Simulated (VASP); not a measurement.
Runs of VASP 6.6.1 on Ho3O. The structure is that of space group Pm-3m (No. 221), or close to it. The cells are those of the table. 

```tsv
task	potentials or basis	cell	k mesh	cutoff (eV)	second try	gap on the mesh (eV)	pressure (GPa)
single point	VASP PAW PBE potentials, release 64 (Ho_3, O), 4f in core	a = 4.548 Å, 4 atoms	10 × 10 × 10, shifted	600	-	none	0.5
single point	VASP PAW PBE potentials, release 64 (Ho_3, O), 4f in core	a = 4.548 Å, 4 atoms	10 × 10 × 10	600	-	none	0.4
single point	VASP PAW PBE potentials, release 64 (Ho, O)	a = 4.548 Å, 4 atoms	10 × 10 × 10	800	not_converged	none	(a)
relaxation of cell and atoms	VASP PAW PBE potentials, release 64 (Ho_3, O), 4f in core	relaxed from a = 4.568 Å, 4 atoms	10 × 10 × 10	600	-	-	-0.1
```

Alike in all rows: level PBE; no spin polarisation; smearing gaussian 0.1 eV.

**Question.** Estimate the missing entries.

**Answer.** (a) -2.9.

Caveats: spin-orbit coupling is left out, which moves the levels of the heavy elements; the run has no spin polarisation; the 4f electrons are frozen in the core, so they carry no moment and show no levels (at least some runs); semilocal functionals describe open f shells poorly, which spoils levels, moments and volumes (at least some runs); the highest band is partly filled, so the run has too few bands (at least some runs).

A k mesh can miss the band edges, and the runs leave out spin-orbit coupling on Ho.

A gap of «none» marks levels without a gap at the run's occupations.

The runs don't all hold the same shells in valence.

Wall-clock times with 4 atoms in the input: PBE single point (3 runs), 40 s to 11 min each on 1 to 4 MPI ranks; PBE cell relaxation, 1.7 min on one MPI rank. They ran on AMD EPYC 9R45 (Zen 5) or Intel Xeon Platinum 8259CL (Skylake/Cascade Lake). Launch command of the longest: `mpirun -np 4 vasp_std > vasp.out`. The times give a sense of scale, and aren't a controlled comparison. The hosts were shared with other jobs, which can slow a run.
